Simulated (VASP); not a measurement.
# TaS2 in VASP: single point with LDA

Aim: the single point of TaS2 with LDA.

Everything below comes from runs of VASP 6.6.1. Logs are shortened: lines on timing, memory, paths and dates and some standing lists are left out, and cuts for length are marked.

## Step 1: The cell of the first run

The cell holds a slab with vacuum, 3 atoms: a = 3.246 Å, b = 3.246 Å, c = 25.700 Å, α = 90.00°, β = 90.00°, γ = 120.00°.

## Step 2: Single point, LDA

The input, INCAR:

```
  PREC = Accurate
  ENCUT = 400
  EDIFF = 1E-6
  ISMEAR = 0
  SIGMA = 0.04
  LREAL = False
  LASPH = True
  NELM = 120
  ALGO = Normal
  ISIF = 2
  LWAVE = False
  LCHARG = True
  LDIPOL = True
  IDIPOL = 3
  DIPOL = 0.5 0.5 0.365
  LELF = True
  LVHAR = True
  LVACPOTAV = True
  NBANDS = 18
  GGA_COMPAT = False
  NELMDL = -8
```

The input, KPOINTS:

```
regular mesh
0
Gamma
  12 12 1
```

The input, POSCAR:

```
TaS2
1.0
    3.2464961259      0.0000000000      0.0000000000
   -1.6232480629      2.8115481183      0.0000000000
    0.0000000000      0.0000000000     25.7000000000
S Ta
2 1
Direct
    0.6666666667      0.3333333333      0.3038833508
    0.6666666667      0.3333333333      0.4251234286
    0.3333333333      0.6666666667      0.3645002234
```

Potentials or basis: VASP PAW LDA potentials, release 64 (S, Ta_pv).

On the command line:

```sh
$ cat potpaw_LDA.64/S/POTCAR potpaw_LDA.64/Ta_pv/POTCAR > POTCAR
$ mpirun -np 1 vasp_std > vasp.out
```

OUTCAR:

```text
PREC = Accurate
   ENCUT = 400
   EDIFF = 1E-6
   ISMEAR = 0
   LREAL = False
   LASPH = True
   NELM = 120
   ISIF = 2
   NELMDL = -8

 ion  position               nearest neighbor table
   1  0.667  0.333  0.304-   3 2.44   3 2.44   3 2.44
   2  0.667  0.333  0.425-   3 2.44   3 2.44   3 2.44
   3  0.333  0.667  0.365-   1 2.44   1 2.44   1 2.44   2 2.44   2 2.44   2 2.44

  LATTYP: Found a hexagonal cell.
 ALAT       =     3.2464961259
 C/A-ratio  =     7.9162269115

  Lattice vectors:

 A1 = (   3.2464961259,   0.0000000000,   0.0000000000)
 A2 = (  -1.6232480629,   2.8115481183,   0.0000000000)
 A3 = (   0.0000000000,   0.0000000000,  25.7000000000)

Analysis of symmetry for initial positions (statically):
=====================================================================
 Subroutine PRICEL returns:
 Original cell was already a primitive cell.

 Routine SETGRP: Setting up the symmetry group for a
 hexagonal supercell.

 Subroutine GETGRP returns: Found 12 space group operations
 (whereof  6 operations were pure point group operations)
 out of a pool of 24 trial point group operations.

The static configuration has the point symmetry C_3v.
 The point group associated with its full space group is D_3h.

Analysis of symmetry for dynamics (positions and initial velocities):
=====================================================================
 Subroutine PRICEL returns:
 Original cell was already a primitive cell.

 Routine SETGRP: Setting up the symmetry group for a
 hexagonal supercell.

 Subroutine GETGRP returns: Found 12 space group operations
 (whereof  6 operations were pure point group operations)
 out of a pool of 24 trial point group operations.

The dynamic configuration has the point symmetry C_3v.
 The point group associated with its full space group is D_3h.

 Subroutine INISYM returns: Found 12 space group operations
 (whereof  6 operations are pure point group operations),
 and found     1 'primitive' translations

----------------------------------------------------------------------------------------

                                     Primitive cell

  volume of cell :     234.5814

  direct lattice vectors                    reciprocal lattice vectors
     3.246496126  0.000000000  0.000000000     0.308024393  0.177837966  0.000000000
    -1.623248063  2.811548118  0.000000000     0.000000000  0.355675933  0.000000000
     0.000000000  0.000000000 25.700000000     0.000000000  0.000000000  0.038910506

  length of vectors
     3.246496126  3.246496126 25.700000000     0.355675933  0.355675933  0.038910506

  position of ions in fractional coordinates (direct lattice)
     0.666666667  0.333333333  0.303883351
     0.666666667  0.333333333  0.425123429
     0.333333333  0.666666667  0.364500223

  ion indices of the primitive-cell ions
   primitive index   ion index
                 1           1
                 2           2
                 3           3

----------------------------------------------------------------------------------------

 KPOINTS: regular mesh

Automatic generation of k-mesh.
 Grid dimensions read from file:
 generate k-points for:   12   12    1

 Generating k-lattice:

  Cartesian coordinates                     Fractional coordinates (reciprocal lattice)
     0.025668699  0.014819831  0.000000000     0.083333333  0.000000000  0.000000000
     0.000000000  0.029639661  0.000000000     0.000000000  0.083333333  0.000000000
     0.000000000  0.000000000  0.038910506     0.000000000  0.000000000  1.000000000

  Length of vectors
     0.029639661  0.029639661  0.038910506

  Shift w.r.t. Gamma in fractional coordinates (k-lattice)
     0.000000000  0.000000000  0.000000000

 Subroutine IBZKPT returns following result:
 ===========================================

 Found     19 irreducible k-points:

 Following reciprocal coordinates:
            Coordinates               Weight
  0.000000  0.000000  0.000000      1.000000
  0.083333 -0.000000  0.000000      6.000000
  0.166667 -0.000000  0.000000      6.000000
  0.250000 -0.000000  0.000000      6.000000
  0.333333 -0.000000  0.000000      6.000000
  0.416667 -0.000000  0.000000      6.000000
[... 11 lines left out ...]
  0.333333  0.250000  0.000000     12.000000
  0.333333  0.333333  0.000000      2.000000
   k-points           NKPTS =     19   k-points in BZ     NKDIM =     19   number of bands    NBANDS=     18
   number of dos      NEDOS =    301   number of ions     NIONS =      3
   total plane-waves  NPLWV =  96768
   dimension x,y,z NGX =    24 NGY =   24 NGZ =  168
   dimension x,y,z NGXF=    48 NGYF=   48 NGZF=  336
   ions per type =               2   1
   NGX,Y,Z   is equivalent  to a cutoff of  12.29, 12.29, 10.87 a.u.
   NGXF,Y,Z  is equivalent  to a cutoff of  24.58, 24.58, 21.73 a.u.
 SYSTEM =  unknown system
   PREC   = accura    normal or accurate (medium, high low for compatibility)
   ISTART =      0    job   : 0-new  1-cont  2-samecut
   ICHARG =      2    charge: 1-file 2-atom 10-const
   ISPIN  =      1    spin polarized calculation?
   LNONCOLLINEAR =      F non collinear calculations
   LSORBIT =      F    spin-orbit coupling
   LASPH  =      T    aspherical Exc in radial PAW
   ENCUT  =  400.0 eV  29.40 Ry    5.42 a.u.   5.29  5.29 41.91*2*pi/ulx,y,z
   NELM   =    120;   NELMIN=  2; NELMDL= -8     # of ELM steps
   EDIFF  = 0.1E-05   stopping-criterion for ELM
   LREAL  =      F    real-space projection
   EDIFFG = 0.1E-04   stopping-criterion for IOM
   NSW    =      0    number of steps for IOM
   IBRION =     -1    ionic relax: 0-MD 1-quasi-New 2-CG
   NFREE  =      0    steps in history (QN), initial steepest desc. (CG)
   ISIF   =      2    stress and relaxation
   ISYM   =      2    0-nonsym 1-usesym 2-fastsym
   POTIM  = 0.5000    time-step for ionic-motion
   TEBEG  =    0.0;   TEEND  =   0.0 temperature during run
   PSTRESS=    0.0 pullay stress
   NELECT =      23.0000    total number of electrons
   NUPDOWN=      -1.0000    fix difference up-down
   EMIN   =  10.00;   EMAX   =-10.00  energy-range for DOS
   EFERMI =   0.00;   METHOD = LEGACY
   ISMEAR =     0;   SIGMA  =   0.04  broadening in eV -4-tet -1-fermi 0-gaus
   EFERMI_NEDOS =   21; number of points for ismear=-14 and -15
   IALGO  =     38    algorithm
   IMIX   =      4    mixing-type and parameters
     AMIX     =   0.40;   BMIX     =  1.00
     AMIX_MAG =   1.60;   BMIX_MAG =  1.00
  volume/ion in A,a.u.               =      78.19       527.68
  Fermi-wavevector in a.u.,A,eV,Ry     =   0.754895  1.426544  7.753494  0.569866
  Thomas-Fermi vector in A             =   1.852666
   LORBIT       =      0    0 simple, 1 ext, 2 COOP (PROOUT), +10 PAW based schemes
   GGA     = CA    functional components
   LHFCALC =     F    Hartree Fock is set to
   AEXX    =    0.0000 exact exchange contribution
   IVDW    =     0    specifies the selected vdW correction
   LEPSILON=     F    determine dielectric tensor
   LRPA    =     F    only Hartree local field effects (RPA)
 non-spin polarized calculation
 Gauss-broadening in eV      SIGMA  =   0.04
  energy-cutoff  :      400.00
  volume of cell :      234.58
 maximum number of plane-waves:      4293
 NGX is ok and might be reduce to    24
   NGX = 11   NGY = 11   NGZ = 83

 number of electron      23.0000002 magnetization

 dipolmoment           0.000000      0.000000     -0.001104 electrons x Angstroem

 Free energy of the ion-electron system (eV)
  ---------------------------------------------------
  ext. energy  EPLUGINS =         0.00000000
  ---------------------------------------------------
  free energy    TOTEN  =       -25.40739429 eV

  energy without entropy =      -25.40583847  energy(sigma->0) =      -25.40661638

 E-fermi :  -3.5445     XC(G=0):  -2.9901

 val. band max:       -3.5540911378   @ k =   0.2500  -0.0000   0.0000
 cond. band min:      -3.4412508666   @ k =   0.3333   0.1667   0.0000
 fundamental gap:      0.1128402711
 Fermi energy:        -3.5445229280

 k-point     1 :       0.0000    0.0000    0.0000
  band No.  band energies     occupation
      1     -37.6578      2.00000
      2     -37.4737      2.00000
      3     -37.4737      2.00000
      4     -17.6793      2.00000
      5     -15.9948      2.00000
      6      -9.2972      2.00000
[... 10 lines left out ...]
     17       1.5324      0.00000
     18       2.3065      0.00000

 k-point     2 :       0.0833   -0.0000    0.0000
  band No.  band energies     occupation
      1     -37.6524      2.00000
      2     -37.5021      2.00000
      3     -37.4801      2.00000
      4     -17.5678      2.00000
      5     -15.9623      2.00000
      6      -9.1647      2.00000
[... 10 lines left out ...]
     17       1.9866      0.00000
     18       2.4415      0.00000

 k-point     3 :       0.1667   -0.0000    0.0000
  band No.  band energies     occupation
      1     -37.6376      2.00000
      2     -37.5787      2.00000
      3     -37.4976      2.00000
      4     -17.2524      2.00000
      5     -15.8705      2.00000
      6      -8.8084      2.00000
[... 10 lines left out ...]
     17       2.6676      0.00000
     18       2.8231      0.00000

 k-point     4 :       0.2500   -0.0000    0.0000
  band No.  band energies     occupation
      1     -37.6816      2.00000
      2     -37.6174      2.00000
      3     -37.5213      2.00000
      4     -16.7895      2.00000
      5     -15.7367      2.00000
      6      -8.4593      2.00000
[... 10 lines left out ...]
     17       3.2042      0.00000
     18       3.3967      0.00000

 k-point     5 :       0.3333   -0.0000    0.0000
  band No.  band energies     occupation
      1     -37.7824      2.00000
      2     -37.5970      2.00000
      3     -37.5449      2.00000
      4     -16.2752      2.00000
      5     -15.5914      2.00000
      6      -8.7679      2.00000
[... 10 lines left out ...]
     17       3.4255      0.00000
     18       3.9983      0.00000

 k-point     6 :       0.4167   -0.0000    0.0000
  band No.  band energies     occupation
      1     -37.8550      2.00000
      2     -37.5820      2.00000
      3     -37.5620      2.00000
      4     -15.8506      2.00000
      5     -15.4761      2.00000
      6      -9.2417      2.00000
[... 10 lines left out ...]
     17       2.6821      0.00000
     18       4.3474      0.00000

 k-point     7 :       0.5000   -0.0000    0.0000
  band No.  band energies     occupation
      1     -37.8813      2.00000
      2     -37.5765      2.00000
      3     -37.5683      2.00000
      4     -15.6811      2.00000
      5     -15.4317      2.00000
      6      -9.4317      2.00000
[... 10 lines left out ...]
     17       2.0961      0.00000
     18       4.4825      0.00000

 k-point     8 :       0.0833    0.0833    0.0000
  band No.  band energies     occupation
      1     -37.6423      2.00000
      2     -37.5531      2.00000
      3     -37.4935      2.00000
      4     -17.3542      2.00000
      5     -15.9000      2.00000
      6      -8.9168      2.00000
[... 10 lines left out ...]
     17       2.5240      0.00000
     18       2.7006      0.00000
[... 124 lines left out ...]
     17       4.0396      0.00000
     18       4.4499      0.00000

 k-point    15 :       0.3333    0.1667    0.0000
  band No.  band energies     occupation
      1     -37.8308      2.00000
      2     -37.6214      2.00000
      3     -37.5766      2.00000
      4     -15.6963      2.00000
      5     -15.4122      2.00000
      6      -8.9139      2.00000
[... 10 lines left out ...]
     17       3.2497      0.00000
     18       4.9582      0.00000

 k-point    16 :       0.4167    0.1667    0.0000
  band No.  band energies     occupation
      1     -37.8483      2.00000
      2     -37.6324      2.00000
      3     -37.5718      2.00000
      4     -15.5472      2.00000
      5     -15.3687      2.00000
      6      -9.0301      2.00000
[... 10 lines left out ...]
     17       2.6899      0.00000
     18       5.4898      0.00000

 k-point    17 :       0.2500    0.2500    0.0000
  band No.  band energies     occupation
      1     -37.8069      2.00000
      2     -37.6461      2.00000
      3     -37.5766      2.00000
      4     -15.7013      2.00000
      5     -15.4057      2.00000
      6      -8.6705      2.00000
[... 10 lines left out ...]
     17       3.8314      0.00000
     18       4.8365      0.00000

 k-point    18 :       0.3333    0.2500    0.0000
  band No.  band energies     occupation
      1     -37.8118      2.00000
      2     -37.6868      2.00000
      3     -37.5691      2.00000
      4     -15.4698      2.00000
      5     -15.3301      2.00000
      6      -8.6217      2.00000
[... 10 lines left out ...]
     17       3.3739      0.00000
     18       4.6634      0.00000

 k-point    19 :       0.3333    0.3333    0.0000
  band No.  band energies     occupation
      1     -37.7816      2.00000
      2     -37.7341      2.00000
      3     -37.5664      2.00000
      4     -15.3853      2.00000
      5     -15.2972      2.00000
      6      -8.7060      2.00000
[... 10 lines left out ...]
     17       3.6825      0.00000
     18       4.0137      0.00000

------------------------ aborting loop because EDIFF is reached ----------------------------------------

  FORCE on cell =-STRESS in cart. coord.  units (eV):
  Direction    XX          YY          ZZ          XY          YZ          ZX
  --------------------------------------------------------------------------------------
  -------------------------------------------------------------------------------------
  Total        0.9463372      0.9463372      0.1470562      0.0000000      0.0000000      0.0000000
  in kB        6.4634284      6.4634284      1.0043855      0.0000000      0.0000000      0.0000000
  external PRESSURE =       4.6437474 kB  Pullay stress =       0.0000000 kB

 VOLUME and BASIS-vectors are now :
 -----------------------------------------------------------------------------
  energy-cutoff  :      400.00
  volume of cell :      234.58
      direct lattice vectors                 reciprocal lattice vectors
     3.246496126  0.000000000  0.000000000     0.308024393  0.177837966  0.000000000
    -1.623248063  2.811548118  0.000000000     0.000000000  0.355675933  0.000000000
     0.000000000  0.000000000 25.700000000     0.000000000  0.000000000  0.038910506

 POSITION                                       TOTAL-FORCE (eV/Angst)
 -----------------------------------------------------------------------------------
      1.62325      0.93718      7.80980        -0.000000      0.000000     -0.055540
      1.62325      0.93718     10.92567        -0.000000      0.000000      0.055540
     -0.00000      1.87437      9.36766         0.000000     -0.000000     -0.000000
 -----------------------------------------------------------------------------------
    total drift:                               -0.000000      0.000000     -0.157039

  FREE ENERGIE OF THE ION-ELECTRON SYSTEM (eV)
  ---------------------------------------------------
  free  energy   TOTEN  =       -25.4073942940 eV

  energy  without entropy=      -25.4058384654  energy(sigma->0) =      -25.40661638

 vacuum level on the upper side and lower side of the slab         2.604         2.626
```

Wall time 72 s (1 thread of AMD EPYC 7R13 (Zen 3), shared host); peak memory 0.22 GiB.

What came out:

```
Free energy            : -25.4074 eV
Largest force          : 0.056 eV/Å
Band gap on the k mesh : zero (an odd number of electrons rules out a gap without spin polarisation)
```

Forces on the atoms (eV/Å):
```
S    0.000  0.000 -0.056
S    0.000  0.000  0.056
Ta   0.000  0.000  0.000
```

Levels at points of the mesh, in eV from the Fermi level:
| k point | band 9 | band 10 | band 11 | band 12 | band 13 | band 14 |
| --- | --- | --- | --- | --- | --- | --- |
| (0.00, 0.00, 0.00) | -1.61 | -1.09 | -1.09 | 0.94 | 3.55 | 3.55 |
| (0.50, 0.00, 0.00) | -2.85 | -1.56 | -0.97 | -0.23 | 4.03 | 4.38 |

Caveat: spin-orbit coupling is left out, which moves the levels of the heavy elements.
